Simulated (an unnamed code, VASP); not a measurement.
One calculation of SnO2, two programs

```xyz
12
Lattice="-3.2078 -1.8520 4.0814 3.2078 -1.8520 4.0814 0.0000 3.7041 4.0814" Properties=species:S:1:pos:R:3 pbc="T T T"
Sn    0.0000    0.0000    6.3321
Sn    0.0000   -1.8520   10.2035
Sn   -1.6039   -2.7781    6.1221
Sn    1.6039   -2.7781    6.1221
O     0.0000    0.0000    3.0021
O     0.0000   -1.8520    7.0835
O    -1.6039    0.9260    7.0835
O     1.6039    0.9260    7.0835
O     0.0000    0.0000    9.2420
O     0.0000    1.8520    5.1606
O     1.6039   -0.9260    5.1606
O    -1.6039   -0.9260    5.1606
```

Alike in both runs: task single point; functional LDA; k mesh 6 × 6 × 6; occupations gaussian, width 0.05 eV; no spin polarisation.

```csv
,VASP,unnamed code
version,VASP 6.6.1,unnamed code
potentials or method,"VASP PAW LDA potentials, release 64 (Sn_d, O)","scalar-relativistic, plane waves, PAW"
plane-wave cutoff (eV),520,420
valence electrons in the cell,104,104
```

```csv
,VASP,unnamed code,unnamed code less VASP
gap on the k mesh at the Fermi level (eV),1.31,1.31,+0.001
least direct gap on the mesh (eV),1.31,1.31,+0.001
pressure (GPa),1.4,0.4,-1.00
"traceless stress, the component that is largest in VASP (GPa)",-1.64,-0.94,+0.699
rms of the force components (eV/Å),0.548,0.538,-0.0102
```

LDA's correlation is that of Perdew and Zunger in VASP and of Perdew and Wang (1992) in the unnamed code. Atom by atom the forces differ by 0.032 eV/Å (rms over components).

How long it took:

- unnamed code: 43 s of wall time on 1 thread of an Arm Neoverse V2, started by `dft run input.yaml --threads 1 --pin off --max-ram 2560MiB --backend cpu --events-out ev --progress --plain --runs-dir out`.

Each time is that of a single run on a shared host, so it is rough. A run may also have computed things that aren't shown. The unnamed code was a development build. These times show the scale of the cost.
